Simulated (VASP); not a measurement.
Wanted: the native input for a VASP 6.6.1 run.

| Quantity | Value |
| --- | --- |
| Task | single point |
| Functional | RPBE |
| Potentials or basis | VASP PAW PBE potentials, release 64 (Co) |
| Cutoff | 520 eV |
| k mesh | 12 × 12 × 17 |
| Occupations | fermi-dirac, width 0.1 eV |
| Spin | no spin polarisation |
| Dipole correction | no |
| Further INCAR settings | ALGO = Normal; EDIFF = 1e-06; NBANDS = 20 |

The structure of Co lies in POSCAR:

```
Co
1.0
    3.7764606774      0.0000000000      0.0000000000
   -1.8882303387      3.2705108830      0.0000000000
    0.0000000000      0.0000000000      2.3158973082
Co
3
Direct
    0.0000000000      0.0000000000      0.0000000000
    0.3333333333      0.6666666667      0.5000000000
    0.6666666667      0.3333333333      0.5000000000
```

This cell differs from its parent crystal: volume scaled by 0.88.

The input as run:

INCAR

```
PREC     = Accurate       # precision mode
ENCUT    = 520            # plane-wave cutoff, eV
EDIFF    = 1E-6           # SCF threshold, eV
ISMEAR   = -1             # smearing method
SIGMA    = 0.1            # smearing width, eV
LREAL    = F              # projectors in reciprocal space
LASPH    = T              # aspherical terms in the spheres
NELM     = 80             # most SCF steps
ALGO     = Normal         # electronic algorithm
ISIF     = 2              # what is computed and relaxed
LWAVE    = F              # write WAVECAR
LCHARG   = F              # write CHGCAR
GGA      = RP             # functional
NBANDS   = 20             # bands
```

KPOINTS

```
Automatic mesh
0
Gamma
  12 12 17
```

Potentials or basis: VASP PAW PBE potentials, release 64 (Co).

Launch:

```console
$ cat potpaw_PBE.64/Co/POTCAR > POTCAR
$ mpirun -np 1 vasp_std > vasp.out
```

Results of the run:

```
Pressure : 36.7 GPa
```

Caveat: the PAW data sets were made with another functional, which shifts forces and pressure a little; the run has no spin polarisation.

Run time: 37 s on 1 thread of Intel(R) Xeon(R) 6975P-C (Granite Rapids), on a shared host, peak memory 0.19 GiB.
